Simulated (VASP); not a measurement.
# BAs in VASP: single point with PBEsol+D3(BJ)

Aim: the single point of BAs with PBEsol+D3(BJ).

Program: VASP 6.6.1. These are calculated values, not measurements. Logs are shortened: lines on timing, memory, paths and dates and some standing lists are left out, and cuts for length are marked.

### Step 1. The cell of the first run

The cell holds a slab with vacuum, 2 atoms: a = 3.374 Å, b = 3.374 Å, c = 21.540 Å, α = 90.00°, β = 90.00°, γ = 120.00°.

### Step 2. Single point, PBEsol+D3(BJ)

INCAR reads:

```
SYSTEM = BAs
PREC     = Accurate       ! precision mode
ENCUT    = 420            ! plane-wave cutoff, eV
EDIFF    = 1E-6           ! SCF threshold, eV
ISMEAR   = 0              ! smearing method
SIGMA    = 0.04           ! smearing width, eV
LREAL    = .FALSE.        ! projectors in reciprocal space
LASPH    = .TRUE.         ! aspherical terms in the spheres
NELM     = 120            ! most SCF steps
ALGO     = Normal         ! electronic algorithm
ISIF     = 2              ! what is computed and relaxed
LWAVE    = .FALSE.        ! write WAVECAR
LCHARG   = .FALSE.        ! write CHGCAR
LDIPOL   = .TRUE.       
IDIPOL   = 3            
DIPOL    = 0.5 0.5 0.659
GGA      = PS             ! functional
IVDW     = 12             ! dispersion correction
NBANDS   = 11             ! bands
GGA_COMPAT= .FALSE.      
NELMDL   = -8
```

KPOINTS reads:

```
Automatic mesh
0
G
  12 12 1
  0 0 0
```

POSCAR reads:

```
BAs
1.0
    3.3738320620      0.0000000000      0.0000000000
   -1.6869160310      2.9218242738      0.0000000000
    0.0000000000      0.0000000000     21.5400000000
B As
1 1
Direct
    0.3333333333      0.6666666667      0.6596131655
    0.6666666667      0.3333333333      0.6580107653
```

Potentials or basis: VASP PAW PBE potentials, release 64 (B, As).

The run is started by

```sh
$ cat potpaw_PBE.64/B/POTCAR potpaw_PBE.64/As/POTCAR > POTCAR
$ mpirun -np 1 vasp_std > vasp.out
```

OUTCAR:

```text
SYSTEM = BAs
   PREC = Accurate
   ENCUT = 420
   EDIFF = 1E-6
   ISMEAR = 0
   LREAL = .FALSE.
   LASPH = .TRUE.
   NELM = 120
   ISIF = 2
   GGA = PS
   IVDW = 12
   NELMDL = -8
 IVDW          = 12

 ion  position               nearest neighbor table
   1  0.333  0.667  0.660-   2 1.95   2 1.95   2 1.95
   2  0.667  0.333  0.658-   1 1.95   1 1.95   1 1.95

  LATTYP: Found a hexagonal cell.
 ALAT       =     3.3738320620
 C/A-ratio  =     6.3844315912

  Lattice vectors:

 A1 = (   3.3738320620,   0.0000000000,   0.0000000000)
 A2 = (  -1.6869160310,   2.9218242738,   0.0000000000)
 A3 = (   0.0000000000,   0.0000000000,  21.5400000000)

Analysis of symmetry for initial positions (statically):
=====================================================================
 Subroutine PRICEL returns:
 Original cell was already a primitive cell.

 Routine SETGRP: Setting up the symmetry group for a
 hexagonal supercell.

 Subroutine GETGRP returns: Found  6 space group operations
 (whereof  6 operations were pure point group operations)
 out of a pool of 24 trial point group operations.

The static configuration has the point symmetry C_3v.

Analysis of symmetry for dynamics (positions and initial velocities):
=====================================================================
 Subroutine PRICEL returns:
 Original cell was already a primitive cell.

 Routine SETGRP: Setting up the symmetry group for a
 hexagonal supercell.

 Subroutine GETGRP returns: Found  6 space group operations
 (whereof  6 operations were pure point group operations)
 out of a pool of 24 trial point group operations.

The dynamic configuration has the point symmetry C_3v.

 Subroutine INISYM returns: Found  6 space group operations
 (whereof  6 operations are pure point group operations),
 and found     1 'primitive' translations

----------------------------------------------------------------------------------------

                                     Primitive cell

  volume of cell :     212.3358

  direct lattice vectors                    reciprocal lattice vectors
     3.373832062  0.000000000  0.000000000     0.296398867  0.171125966  0.000000000
    -1.686916031  2.921824274  0.000000000     0.000000000  0.342251931  0.000000000
     0.000000000  0.000000000 21.540000000     0.000000000  0.000000000  0.046425255

  length of vectors
     3.373832062  3.373832062 21.540000000     0.342251931  0.342251931  0.046425255

  position of ions in fractional coordinates (direct lattice)
     0.333333333  0.666666667  0.659613165
     0.666666667  0.333333333  0.658010765

  ion indices of the primitive-cell ions
   primitive index   ion index
                 1           1
                 2           2

----------------------------------------------------------------------------------------

 KPOINTS: Automatic mesh

Automatic generation of k-mesh.
 Grid dimensions read from file:
 generate k-points for:   12   12    1

 Generating k-lattice:

  Cartesian coordinates                     Fractional coordinates (reciprocal lattice)
     0.024699906  0.014260497  0.000000000     0.083333333  0.000000000  0.000000000
     0.000000000  0.028520994  0.000000000     0.000000000  0.083333333  0.000000000
     0.000000000  0.000000000  0.046425255     0.000000000  0.000000000  1.000000000

  Length of vectors
     0.028520994  0.028520994  0.046425255

  Shift w.r.t. Gamma in fractional coordinates (k-lattice)
     0.000000000  0.000000000  0.000000000

 Subroutine IBZKPT returns following result:
 ===========================================

 Found     19 irreducible k-points:

 Following reciprocal coordinates:
            Coordinates               Weight
  0.000000  0.000000  0.000000      1.000000
  0.083333 -0.000000  0.000000      6.000000
  0.166667 -0.000000  0.000000      6.000000
  0.250000 -0.000000  0.000000      6.000000
  0.333333 -0.000000  0.000000      6.000000
  0.416667 -0.000000  0.000000      6.000000
[... 11 lines left out ...]
  0.333333  0.250000  0.000000     12.000000
  0.333333  0.333333  0.000000      2.000000
   k-points           NKPTS =     19   k-points in BZ     NKDIM =     19   number of bands    NBANDS=     11
   number of dos      NEDOS =    301   number of ions     NIONS =      2
   total plane-waves  NPLWV =  82944
   dimension x,y,z NGX =    24 NGY =   24 NGZ =  144
   dimension x,y,z NGXF=    48 NGYF=   48 NGZF=  288
   ions per type =               1   1
   NGX,Y,Z   is equivalent  to a cutoff of  11.83, 11.83, 11.11 a.u.
   NGXF,Y,Z  is equivalent  to a cutoff of  23.65, 23.65, 22.23 a.u.
 SYSTEM =  BAs
   PREC   = accura    normal or accurate (medium, high low for compatibility)
   ISTART =      0    job   : 0-new  1-cont  2-samecut
   ICHARG =      2    charge: 1-file 2-atom 10-const
   ISPIN  =      1    spin polarized calculation?
   LNONCOLLINEAR =      F non collinear calculations
   LSORBIT =      F    spin-orbit coupling
   LASPH  =      T    aspherical Exc in radial PAW
   ENCUT  =  420.0 eV  30.87 Ry    5.56 a.u.   5.64  5.64 35.99*2*pi/ulx,y,z
   NELM   =    120;   NELMIN=  2; NELMDL= -8     # of ELM steps
   EDIFF  = 0.1E-05   stopping-criterion for ELM
   LREAL  =      F    real-space projection
[... 7 lines left out ...]
   TEBEG  =    0.0;   TEEND  =   0.0 temperature during run
   PSTRESS=    0.0 pullay stress
   NELECT =       8.0000    total number of electrons
   NUPDOWN=      -1.0000    fix difference up-down
   EMIN   =  10.00;   EMAX   =-10.00  energy-range for DOS
   EFERMI =   0.00;   METHOD = LEGACY
   ISMEAR =     0;   SIGMA  =   0.04  broadening in eV -4-tet -1-fermi 0-gaus
   EFERMI_NEDOS =   21; number of points for ismear=-14 and -15
   IALGO  =     38    algorithm
   IMIX   =      4    mixing-type and parameters
     AMIX     =   0.40;   BMIX     =  1.00
     AMIX_MAG =   1.60;   BMIX_MAG =  1.00
  volume/ion in A,a.u.               =     106.17       716.46
  Fermi-wavevector in a.u.,A,eV,Ry     =   0.548821  1.037121  4.098130  0.301204
  Thomas-Fermi vector in A             =   1.579680
   LORBIT       =      0    0 simple, 1 ext, 2 COOP (PROOUT), +10 PAW based schemes
   GGA     = PS    functional components
   LHFCALC =     F    Hartree Fock is set to
   AEXX    =    0.0000 exact exchange contribution
   IVDW    =    12    specifies the selected vdW correction
   LEPSILON=     F    determine dielectric tensor
   LRPA    =     F    only Hartree local field effects (RPA)
 non-spin polarized calculation
 Gauss-broadening in eV      SIGMA  =   0.04
  energy-cutoff  :      420.00
  volume of cell :      212.34
 maximum number of plane-waves:      4199
 NGX is ok and might be reduce to    24
   NGX = 11   NGY = 11   NGZ = 71

 dipolmoment           0.000000      0.000000     -0.000001 electrons x Angstroem

 number of electron       8.0000000 magnetization

 dipolmoment           0.000000      0.000000      0.001582 electrons x Angstroem

 Free energy of the ion-electron system (eV)
  ---------------------------------------------------
  ext. energy  EPLUGINS =         0.00000000
  ---------------------------------------------------
  free energy    TOTEN  =       -11.24878656 eV

  energy without entropy =      -11.24878656  energy(sigma->0) =      -11.24878656

 E-fermi :  -3.4086     XC(G=0):  -2.0112

 val. band max:       -3.6015805568   @ k =   0.3333   0.3333   0.0000
 cond. band min:      -2.8562886112   @ k =   0.3333   0.3333   0.0000
 fundamental gap:      0.7452919456
 Fermi energy:        -3.4085774113

 k-point     1 :       0.0000    0.0000    0.0000
  band No.  band energies     occupation
      1     -17.4642      2.00000
      2      -7.5764      2.00000
      3      -5.0983      2.00000
      4      -5.0983      2.00000
      5       0.1112      0.00000
      6       0.3380      0.00000
      7       1.1818      0.00000
      8       1.2203      0.00000
      9       1.2203      0.00000
     10       1.4564      0.00000
     11       2.2994      0.00000

 k-point     2 :       0.0833   -0.0000    0.0000
  band No.  band energies     occupation
      1     -17.3673      2.00000
      2      -7.4665      2.00000
      3      -5.7340      2.00000
      4      -5.3129      2.00000
      5       0.2320      0.00000
      6       0.4399      0.00000
      7       1.2998      0.00000
      8       1.5178      0.00000
      9       1.5891      0.00000
     10       1.6464      0.00000
     11       2.4135      0.00000

 k-point     3 :       0.1667   -0.0000    0.0000
  band No.  band energies     occupation
      1     -17.0799      2.00000
      2      -7.1418      2.00000
      3      -7.1178      2.00000
      4      -5.8090      2.00000
      5       0.0811      0.00000
      6       0.6122      0.00000
      7       1.6430      0.00000
      8       1.9403      0.00000
      9       2.4761      0.00000
     10       2.7309      0.00000
     11       2.7710      0.00000

 k-point     4 :       0.2500   -0.0000    0.0000
  band No.  band energies     occupation
      1     -16.6149      2.00000
      2      -8.6766      2.00000
      3      -6.6079      2.00000
      4      -6.3529      2.00000
      5      -0.3852      0.00000
      6       1.0537      0.00000
      7       1.2687      0.00000
      8       2.2845      0.00000
      9       2.5527      0.00000
     10       3.3991      0.00000
     11       3.6303      0.00000

 k-point     5 :       0.3333   -0.0000    0.0000
  band No.  band energies     occupation
      1     -16.0084      2.00000
      2     -10.1431      2.00000
      3      -6.8030      2.00000
      4      -5.8999      2.00000
      5      -0.7791      0.00000
      6      -0.2940      0.00000
      7       2.0157      0.00000
      8       3.0955      0.00000
      9       3.4052      0.00000
     10       4.2161      0.00000
     11       4.4705      0.00000
[... 141 lines left out ...]
 k-point    16 :       0.4167    0.1667    0.0000
  band No.  band energies     occupation
      1     -14.8396      2.00000
      2     -11.6536      2.00000
      3      -8.5068      2.00000
      4      -4.3243      2.00000
      5      -2.3004      0.00000
      6       0.8538      0.00000
      7       3.7095      0.00000
      8       4.1942      0.00000
      9       4.9022      0.00000
     10       5.8655      0.00000
     11       6.1479      0.00000

 k-point    17 :       0.2500    0.2500    0.0000
  band No.  band energies     occupation
      1     -15.1802      2.00000
      2     -10.8965      2.00000
      3      -8.8221      2.00000
      4      -4.8468      2.00000
      5      -1.5308      0.00000
      6       2.1330      0.00000
      7       3.2297      0.00000
      8       3.4055      0.00000
      9       3.8710      0.00000
     10       4.7169      0.00000
     11       4.7539      0.00000

 k-point    18 :       0.3333    0.2500    0.0000
  band No.  band energies     occupation
      1     -14.7210      2.00000
      2     -11.4282      2.00000
      3      -9.2740      2.00000
      4      -4.0991      2.00000
      5      -2.3833      0.00000
      6       2.3834      0.00000
      7       3.0362      0.00000
      8       4.2089      0.00000
      9       5.0032      0.00000
     10       5.7900      0.00000
     11       5.9667      0.00000

 k-point    19 :       0.3333    0.3333    0.0000
  band No.  band energies     occupation
      1     -14.5382      2.00000
      2     -11.4774      2.00000
      3      -9.6558      2.00000
      4      -3.6016      2.00000
      5      -2.8563      0.00000
      6       2.7317      0.00000
      7       3.0794      0.00000
      8       4.8459      0.00000
      9       5.6114      0.00000
     10       6.0324      0.00000
     11       6.4213      0.00000

------------------------ aborting loop because EDIFF is reached ----------------------------------------

 vacuum level on the upper side and lower side of the slab       (xc-potential included)        -0.043        -0.046

 Edisp (eV)   -0.18162

 E8    (eV) :    -0.1161

  FORCE on cell =-STRESS in cart. coord.  units (eV):
  Direction    XX          YY          ZZ          XY          YZ          ZX
  --------------------------------------------------------------------------------------
  -------------------------------------------------------------------------------------
  Total      -0.29698    -0.29698    -0.00858     0.00000     0.00000    -0.00000
  in kB      -2.24088    -2.24088    -0.06471     0.00000     0.00000    -0.00000
  external pressure =       -1.52 kB  Pullay stress =        0.00 kB

 VOLUME and BASIS-vectors are now :
 -----------------------------------------------------------------------------
  energy-cutoff  :      420.00
  volume of cell :      212.34
      direct lattice vectors                 reciprocal lattice vectors
     3.373832062  0.000000000  0.000000000     0.296398867  0.171125966  0.000000000
    -1.686916031  2.921824274  0.000000000     0.000000000  0.342251931  0.000000000
     0.000000000  0.000000000 21.540000000     0.000000000  0.000000000  0.046425255

 POSITION                                       TOTAL-FORCE (eV/Angst)
 -----------------------------------------------------------------------------------
     -0.00000      1.94788     14.20807         0.000000     -0.000000     -0.046419
      1.68692      0.97394     14.17355        -0.000000      0.000000      0.046419
 -----------------------------------------------------------------------------------
    total drift:                                0.000000     -0.000000     -0.000011

  FREE ENERGIE OF THE ION-ELECTRON SYSTEM (eV)
  ---------------------------------------------------
  free  energy   TOTEN  =       -11.4304096871 eV

  energy  without entropy=      -11.4304096871  energy(sigma->0) =      -11.43040969

 vacuum level on the upper side and lower side of the slab         1.288         1.263
```

It took 55 s on 1 thread of Intel Xeon 8259CL, shared host; peak memory 0.28 GiB.

Results:

* Free energy: -11.4304 eV
* Largest force: 0.046 eV/Å
* Band gap on the k mesh: 0.75 eV
* Dispersion energy per atom: -0.091 eV

Forces in eV/Å, atoms in the order of the input:
```
B    0.000  0.000 -0.046
As   0.000  0.000  0.046
```

Levels at points of the mesh, in eV from the valence-band top:
```tsv
k point	band 2	band 3	band 4	band 5	band 6	band 7
(0.00, 0.00, 0.00)	-3.97	-1.50	-1.50	3.71	3.94	4.78
(0.50, 0.00, 0.00)	-8.23	-3.59	-1.05	1.43	2.49	7.57
```

Caveat: semilocal functionals underestimate gaps, and a narrow one can read as zero; the PAW data sets were made with another functional, which shifts forces and pressure a little.
